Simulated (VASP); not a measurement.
Here is a VASP 6.6.1 calculation.

Contents of POSCAR:

```
MnAs
1.0
    1.8573470000      3.2387010000      0.0007490000
   -1.8356680000      3.2261850000     -0.0643960000
    0.0999290000     -0.0563680000      5.3960520000
Mn As
2 2
Direct
    0.0034360000      0.0229260000      0.9926790000
    0.0350520000      0.9760010000      0.4854520000
    0.2877690000      0.3549230000      0.2559940000
    0.6492440000      0.6767910000      0.7329920000
```

File INCAR.step1:

```
SYSTEM = MnAs
  ALGO = Normal
  EDIFF = 1E-6
  ENCUT = 520
  GGA = PS
  ISIF = 2
  ISMEAR = -1
  KPAR = 4
  LASPH = .TRUE.
  LCHARG = .TRUE.
  LMAXMIX = 4
  LNONCOLLINEAR = .TRUE.
  LREAL = .FALSE.
  LWAVE = .FALSE.
  MAGMOM = 4.5 0 0 -2.25 3.897 0 0 0 0 0 0 0
  NBANDS = 50
  NELM = 150
  PREC = Accurate
  SIGMA = 0.1
```

File KPOINTS.step1:

```
Automatic mesh
0
Gamma
  6 6 4
  0.5 0 0.5
```

The input INCAR.step2:

```
SYSTEM = MnAs
  ALGO = Normal
  EDIFF = 1E-6
  ENCUT = 520
  GGA = PS
  ICHARG = 11
  ISIF = 2
  ISMEAR = -5
  KPAR = 4
  LASPH = .TRUE.
  LCHARG = .FALSE.
  LMAXMIX = 4
  LNONCOLLINEAR = .TRUE.
  LORBIT = 11
  LREAL = .FALSE.
  LWAVE = .FALSE.
  MAGMOM = 4.5 0 0 -2.25 3.897 0 0 0 0 0 0 0
  NEDOS = 2001
  NELM = 150
  PREC = Accurate
  SIGMA = 0.1
```

File KPOINTS.step2:

```
k-points
0
G
  9 9 6
  0 0 0
```

Potentials or basis: VASP PAW PBE potentials, release 64 (Mn_pv, As).

Command:

```bash
$ cat potpaw_PBE.64/Mn_pv/POTCAR potpaw_PBE.64/As/POTCAR > POTCAR
$ cp INCAR.step1 INCAR
$ cp KPOINTS.step1 KPOINTS
$ mpirun -np 4 vasp_ncl > vasp.out
$ cp INCAR.step2 INCAR
$ cp KPOINTS.step2 KPOINTS
$ mpirun -np 4 vasp_ncl > vasp.out
```

Q: What does it give for the net moment?

A: 5.56 μB per cell.

Moments on the atoms (μB; x, y, z):
```
Mn   2.03  2.21  0.00
Mn   1.80  1.96  0.00
As  -0.08 -0.09  0.00
As  -0.07 -0.08  0.00
```

Timing: the VASP run behind this (4 atoms in its input) needed 19 min on 4 MPI ranks of Intel Xeon 6975P-C (Granite Rapids). The host was shared with other jobs.
